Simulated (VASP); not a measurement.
# Rb (Fd-3m) in VASP: single point with PBEsol

Aim: the single point of Rb with PBEsol.

Program: VASP 6.6.1. These are calculated values, not measurements. Logs are shortened: lines on timing, memory, paths and dates and some standing lists are left out, and cuts for length are marked.

### 1 The cell of the first run

Symmetry: Fd-3m, No. 227, cubic system. Conventional cell: a = 10.111 Å, b = 10.111 Å, c = 10.111 Å, α = 90.00°, β = 90.00°, γ = 90.00°. Within 5.7 Å of Rb (site symmetry -43m) lie 4 Rb at 4.38 Å.

This isn't the form of Rb at room conditions, which is bcc.

### 2 Single point, PBEsol

The input, INCAR:

```
  ALGO = Normal
  EDIFF = 1E-6
  ENCUT = 500
  GGA = PS
  GGA_COMPAT = F
  ISIF = 2
  ISMEAR = -1
  LASPH = T
  LCHARG = F
  LREAL = F
  LWAVE = F
  NBANDS = 16
  NELM = 120
  PREC = Accurate
  SIGMA = 0.05
```

The input, KPOINTS:

```
k-points
0
Gamma
  7 7 7
```

The input, POSCAR:

```
Rb
1.0
    0.0000000000      5.0555585947      5.0555585947
    5.0555585947      0.0000000000      5.0555585947
    5.0555585947      5.0555585947      0.0000000000
Rb
2
Direct
    0.0000000000      0.0000000000      0.0000000000
    0.2500000000      0.2500000000      0.2500000000
```

Potentials or basis: VASP PAW PBE potentials, release 64 (Rb_sv).

On the command line:

```console
> cat potpaw_PBE.64/Rb_sv/POTCAR > POTCAR
> mpirun -np 1 vasp_std > vasp.out
```

OUTCAR:

```text
EDIFF = 1E-6
   ENCUT = 500
   GGA = PS
   ISIF = 2
   ISMEAR = -1
   LASPH = T
   LREAL = F
   NELM = 120
   PREC = Accurate

 ion  position               nearest neighbor table
   1  0.000  0.000  0.000-   2 4.38   2 4.38   2 4.38   2 4.38
   2  0.250  0.250  0.250-   1 4.38   1 4.38   1 4.38   1 4.38

  LATTYP: Found a face centered cubic cell.
 ALAT       =    10.1111171894

  Lattice vectors:

 A1 = (   0.0000000000,   5.0555585947,   5.0555585947)
 A2 = (   5.0555585947,   0.0000000000,   5.0555585947)
 A3 = (   5.0555585947,   5.0555585947,   0.0000000000)

Analysis of symmetry for initial positions (statically):
=====================================================================
 Subroutine PRICEL returns:
 Original cell was already a primitive cell.

 Routine SETGRP: Setting up the symmetry group for a
 face centered cubic supercell.

 Subroutine GETGRP returns: Found 48 space group operations
 (whereof 24 operations were pure point group operations)
 out of a pool of 48 trial point group operations.

The static configuration has the point symmetry T_d .
 The point group associated with its full space group is O_h .

Analysis of symmetry for dynamics (positions and initial velocities):
=====================================================================
 Subroutine PRICEL returns:
 Original cell was already a primitive cell.

 Routine SETGRP: Setting up the symmetry group for a
 face centered cubic supercell.

 Subroutine GETGRP returns: Found 48 space group operations
 (whereof 24 operations were pure point group operations)
 out of a pool of 48 trial point group operations.

The dynamic configuration has the point symmetry T_d .
 The point group associated with its full space group is O_h .

 Subroutine INISYM returns: Found 48 space group operations
 (whereof 24 operations are pure point group operations),
 and found     1 'primitive' translations

----------------------------------------------------------------------------------------

                                     Primitive cell

  volume of cell :     258.4267

  direct lattice vectors                    reciprocal lattice vectors
     0.000000000  5.055558595  5.055558595    -0.098901039  0.098901039  0.098901039
     5.055558595  0.000000000  5.055558595     0.098901039 -0.098901039  0.098901039
     5.055558595  5.055558595  0.000000000     0.098901039  0.098901039 -0.098901039
[... 76 lines left out ...]
   LASPH  =      T    aspherical Exc in radial PAW
   ENCUT  =  500.0 eV  36.75 Ry    6.06 a.u.  13.04 13.04 13.04*2*pi/ulx,y,z
   NELM   =    120;   NELMIN=  2; NELMDL= -5     # of ELM steps
   EDIFF  = 0.1E-05   stopping-criterion for ELM
   LREAL  =      F    real-space projection
   EDIFFG = 0.1E-04   stopping-criterion for IOM
   NSW    =      0    number of steps for IOM
   IBRION =     -1    ionic relax: 0-MD 1-quasi-New 2-CG
   NFREE  =      0    steps in history (QN), initial steepest desc. (CG)
   ISIF   =      2    stress and relaxation
   ISYM   =      2    0-nonsym 1-usesym 2-fastsym
   POTIM  = 0.5000    time-step for ionic-motion
   TEBEG  =    0.0;   TEEND  =   0.0 temperature during run
   PSTRESS=    0.0 pullay stress
   NELECT =      18.0000    total number of electrons
   NUPDOWN=      -1.0000    fix difference up-down
   EMIN   =  10.00;   EMAX   =-10.00  energy-range for DOS
   EFERMI =   0.00;   METHOD = LEGACY
   ISMEAR =    -1;   SIGMA  =   0.05  broadening in eV -4-tet -1-fermi 0-gaus
   EFERMI_NEDOS =   21; number of points for ismear=-14 and -15
   IALGO  =     38    algorithm
   IMIX   =      4    mixing-type and parameters
     AMIX     =   0.40;   BMIX     =  1.00
     AMIX_MAG =   1.60;   BMIX_MAG =  1.00
  volume/ion in A,a.u.               =     129.21       871.97
  Fermi-wavevector in a.u.,A,eV,Ry     =   0.673576  1.272874  6.173024  0.453704
  Thomas-Fermi vector in A             =   1.750037
   LORBIT       =      0    0 simple, 1 ext, 2 COOP (PROOUT), +10 PAW based schemes
   GGA     = PS    functional components
   LHFCALC =     F    Hartree Fock is set to
   AEXX    =    0.0000 exact exchange contribution
   IVDW    =     0    specifies the selected vdW correction
   LEPSILON=     F    determine dielectric tensor
   LRPA    =     F    only Hartree local field effects (RPA)
 non-spin polarized calculation
  energy-cutoff  :      500.00
  volume of cell :      258.43
 maximum number of plane-waves:      6601
 NGX is ok and might be reduce to    54

 number of electron      18.0000000 magnetization

 Free energy of the ion-electron system (eV)
  ---------------------------------------------------
  ext. energy  EPLUGINS =         0.00000000
  ---------------------------------------------------
  free energy    TOTEN  =        -1.49173457 eV

  energy without entropy =       -1.47655747  energy(sigma->0) =       -1.48414602

 E-fermi :  -0.6128     XC(G=0):  -4.6493

 val. band max:       -0.6666522070   @ k =  -0.2857   0.4286   0.1429
 cond. band min:      -0.5926593447   @ k =  -0.4286   0.4286   0.0000
 fundamental gap:      0.0739928623
 Fermi energy:        -0.6128232553

 k-point     1 :       0.0000    0.0000    0.0000
  band No.  band energies     occupation
      1     -29.9214      2.00000
      2     -29.9039      2.00000
      3     -14.0511      2.00000
      4     -14.0511      2.00000
      5     -14.0511      2.00000
      6     -13.9532      2.00000
[... 357 lines left out ...]
      3     -14.0733      2.00000
      4     -14.0696      2.00000
      5     -14.0135      2.00000
      6     -13.9931      2.00000
[... 8 lines left out ...]
     15       1.9216      0.00000
     16       2.0906      0.00000

------------------------ aborting loop because EDIFF is reached ----------------------------------------

  FORCE on cell =-STRESS in cart. coord.  units (eV):
  Direction    XX          YY          ZZ          XY          YZ          ZX
  --------------------------------------------------------------------------------------
  -------------------------------------------------------------------------------------
  Total        0.0231625      0.0231625      0.0231625      0.0000000      0.0000000      0.0000000
  in kB        0.1436016      0.1436016      0.1436016      0.0000000      0.0000000      0.0000000
  external PRESSURE =       0.1436016 kB  Pullay stress =       0.0000000 kB

 VOLUME and BASIS-vectors are now :
 -----------------------------------------------------------------------------
  energy-cutoff  :      500.00
  volume of cell :      258.43
      direct lattice vectors                 reciprocal lattice vectors
     0.000000000  5.055558595  5.055558595    -0.098901039  0.098901039  0.098901039
     5.055558595  0.000000000  5.055558595     0.098901039 -0.098901039  0.098901039
     5.055558595  5.055558595  0.000000000     0.098901039  0.098901039 -0.098901039

 POSITION                                       TOTAL-FORCE (eV/Angst)
 -----------------------------------------------------------------------------------
      0.00000      0.00000      0.00000         0.000000      0.000000      0.000000
      2.52778      2.52778      2.52778        -0.000000     -0.000000     -0.000000
 -----------------------------------------------------------------------------------
    total drift:                                0.000000      0.000000     -0.000000

  FREE ENERGIE OF THE ION-ELECTRON SYSTEM (eV)
  ---------------------------------------------------
  free  energy   TOTEN  =        -1.4917345677 eV

  energy  without entropy=       -1.4765574695  energy(sigma->0) =       -1.48414602
```

OSZICAR:

```text
N       E                     dE             d eps       ncg     rms          rms(c)
DAV:   1     0.123331159783E+03    0.12333E+03   -0.59630E+03   640   0.794E+02
DAV:   2     0.130597798330E+02   -0.11027E+03   -0.10658E+03   832   0.171E+02
DAV:   3    -0.345555028410E+00   -0.13405E+02   -0.13369E+02   864   0.584E+01
DAV:   4    -0.148818879248E+01   -0.11426E+01   -0.11422E+01  1160   0.139E+01
DAV:   5    -0.149405653371E+01   -0.58677E-02   -0.58676E-02   912   0.102E+00    0.815E-01
DAV:   6    -0.149227000928E+01    0.17865E-02   -0.33964E-03   920   0.292E-01    0.509E-01
DAV:   7    -0.149164298299E+01    0.62703E-03   -0.59152E-03   888   0.342E-01    0.712E-02
DAV:   8    -0.149171975090E+01   -0.76768E-04   -0.53509E-04  1016   0.111E-01    0.233E-02
DAV:   9    -0.149173093662E+01   -0.11186E-04   -0.19751E-05   952   0.288E-02    0.992E-03
DAV:  10    -0.149173442078E+01   -0.34842E-05   -0.79520E-06   920   0.148E-02    0.327E-03
DAV:  11    -0.149173456766E+01   -0.14689E-06   -0.94125E-07   640   0.568E-03
   1 F= -.14917346E+01 E0= -.14841460E+01  d E =-.151771E-01
```

It took 2 min on 1 thread of Intel Xeon (Emerald Rapids), shared host; peak memory 0.41 GiB.

What came out:

| Property | Result |
| --- | --- |
| Free energy | -1.4917 eV |
| Pressure | 0.0 GPa |
| Band gap on the k mesh | zero (filled and empty bands touch) |

Levels at points of the mesh, in eV from the Fermi level:
```csv
k point,band 5,band 6,band 7,band 8,band 9,band 10,band 11,band 12,band 13,band 14
"(0.00, 0.00, 0.00)",-13.44,-13.34,-13.34,-13.34,-1.62,2.05,2.05,2.05,2.22,2.22
```

Caveat: the PAW data sets were made with another functional, which shifts forces and pressure a little.

The gap in the log of VASP goes by the Fermi energy; the results here count the filled bands.